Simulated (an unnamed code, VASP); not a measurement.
GaCo in VASP and in the unnamed code

```
Ga Co
1.0
     2.79258    0.00000    0.00000
     0.00000    2.79258    0.00000
     0.00000    0.00000    2.79258
Ga Co
1 1
Direct
  0.50000 0.50000 0.50000
  0.00000 0.00000 0.00000
```

Alike in both runs: task single point; functional PBE; k mesh 14 × 14 × 14; occupations gaussian, width 0.1 eV; collinear spin.

|  | VASP | unnamed code |
| --- | --- | --- |
| version | VASP 6.6.1 | unnamed code |
| potentials or method | VASP PAW PBE potentials, release 64 (Ga_d, Co) | scalar-relativistic, plane waves, PAW |
| plane-wave cutoff (eV) | 520 | 420 |
| valence electrons in the cell | 22 | 30 |

The unnamed code gave:

```
gap on the k mesh at the Fermi level (eV) : none
pressure (GPa)                            : 20.7
net moment per atom (μB)                  : 0.00
```

**Question.** Estimate VASP's values.

**Answer.** gap on the k mesh at the Fermi level (eV): none; pressure (GPa): 21.2; net moment per atom (μB): 0.00.

A gap of «none» marks a metal or a gap that the smearing closes. The functional is the same, so the differences come from potentials, cutoffs and numerics. VASP's potentials hold 22 valence electrons a cell and the unnamed code's 30, so a difference there can come from the potentials and not from the codes. The unnamed code's warnings: seeded moment not kept.

How long it took:

|  | VASP | unnamed code |
| --- | --- | --- |
| wall time | not given | 27 s |
| run on | 1 core | 1 thread |
| processor | virtual AMD Turin | not recorded |
| launch command | `mpirun -np 1 vasp_std > vasp.out` | `dft run input.yaml --threads 1 --pin off --max-ram 2560MiB --backend cpu --events-out ev --progress --plain --runs-dir out` |

Each run was timed once on a host shared with other jobs, which can slow it. A time includes anything else that the run computed. The unnamed code was a development build. These times show the scale of the cost.
